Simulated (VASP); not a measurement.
Here is a VASP 6.6.1 calculation.

Contents of INCAR:

```
SYSTEM = TiSi16
PREC = Accurate
ENCUT = 450
EDIFF = 1E-7
ISMEAR = 0
SIGMA = 0.02
LREAL = .FALSE.
LASPH = .TRUE.
NELM = 120
ALGO = Normal
ISIF = 2
LWAVE = .FALSE.
LCHARG = .FALSE.
GGA = PE
IBRION = 2
NSW = 80
EDIFFG = -0.03
GGA_COMPAT = .FALSE.
NELMIN = 4
```

KPOINTS

```
Automatic mesh
0
G
  2 2 2
  0 0 0
```

POSCAR

```
TiSi16
1.0
    0.0000000000      5.4300000000      5.4300000000
    5.4300000000      0.0000000000      5.4300000000
    5.4300000000      5.4300000000      0.0000000000
Si Ti
16 1
Direct
    0.0000000000      0.0000000000      0.0000000000
    0.1250000000      0.1250000000      0.1250000000
    0.0000000000      0.0000000000      0.5000000000
    0.1250000000      0.1250000000      0.6250000000
    0.0000000000      0.5000000000      0.0000000000
    0.1250000000      0.6250000000      0.1250000000
    0.0000000000      0.5000000000      0.5000000000
    0.1250000000      0.6250000000      0.6250000000
    0.5000000000      0.0000000000      0.0000000000
    0.6250000000      0.1250000000      0.1250000000
    0.5000000000      0.0000000000      0.5000000000
    0.6250000000      0.1250000000      0.6250000000
    0.5000000000      0.5000000000      0.0000000000
    0.6250000000      0.6250000000      0.1250000000
    0.5000000000      0.5000000000      0.5000000000
    0.6250000000      0.6250000000      0.6250000000
    0.8680460000      0.8699019000      0.3740321000
```

Potentials or basis: VASP PAW PBE potentials, release 64 (Si, Ti_sv).

Run with:

```console
$ cat potpaw_PBE.64/Si/POTCAR potpaw_PBE.64/Ti_sv/POTCAR > POTCAR
$ mpirun -np 1 vasp_std > vasp.out
```

**Question.** Estimate the energy gained by relaxing.

**Answer.** 26.2 meV/atom.

**Question.** Estimate the band gap on the k mesh.

**Answer.** Zero (bands 38 and 39 overlap by 0.42 eV).

The path:
| step | energy change (eV) | largest force (eV/Å) | pressure (GPa) |
| --- | --- | --- | --- |
| 1 | 0.0000 | 2.1943 | 4.99 |
| 2 | -0.4264 | 0.5249 | 3.99 |
| 3 | -0.4296 | 0.4065 | 4.02 |
| 4 | -0.4418 | 0.2539 | 4.00 |
| 5 | -0.4423 | 0.1586 | 4.00 |
| 6 | -0.4445 | 0.0563 | 4.01 |
| 7 | -0.4446 | 0.0317 | 4.02 |
| 8 | -0.4448 | 0.0181 | 4.01 |

Caveat: the k points lie up to 0.50 Å⁻¹ apart.

Run time: a run of the PBE relaxation behind this (17 atoms in its input) took 24 min of wall time on one MPI rank of Intel Xeon Platinum 8259CL (Skylake/Cascade Lake). The host was shared, so the time is rough.
